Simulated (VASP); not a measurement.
Here is a VASP 6.6.1 calculation.

INCAR

```
SYSTEM = Cu
  PREC = Accurate
  ENCUT = 600
  EDIFF = 1E-6
  ISMEAR = 0
  SIGMA = 0.1
  LREAL = .False.
  LASPH = .True.
  NELM = 120
  ALGO = Normal
  ISIF = 2
  LWAVE = .False.
  LCHARG = .True.
  GGA = CA
  LELF = .True.
  LVHAR = .True.
  NBANDS = 12
  GGA_COMPAT = .False.
```

KPOINTS

```
regular mesh
0
Gamma
  8 8 8
  0 0 0
```

The input POSCAR:

```
Cu
1.0
    0.0000000000      1.7887153400      1.7887153400
    1.7887153400      0.0000000000      1.7887153400
    1.7887153400      1.7887153400      0.0000000000
Cu
1
Direct
    0.0000000000      0.0000000000      0.0000000000
```

Potentials or basis: VASP PAW LDA potentials, release 64 (Cu).

Command:

```console
$ cat potpaw_LDA.64/Cu/POTCAR > POTCAR
$ mpirun -np 1 vasp_std > vasp.out
```

**Question.** What does it give for the band gap on the k mesh?

**Answer.** Zero (an odd number of electrons rules out a gap without spin polarisation).

**Question.** Estimate the pressure.

**Answer.** -6.5 GPa.

Caveat: the k points lie up to 0.38 Å⁻¹ apart, too coarse for converged energies and pressures of a metal.

The LDA single point behind this took 4.2 s on one MPI rank of Intel Xeon 8481C. The host was shared with other jobs, which can slow a run.
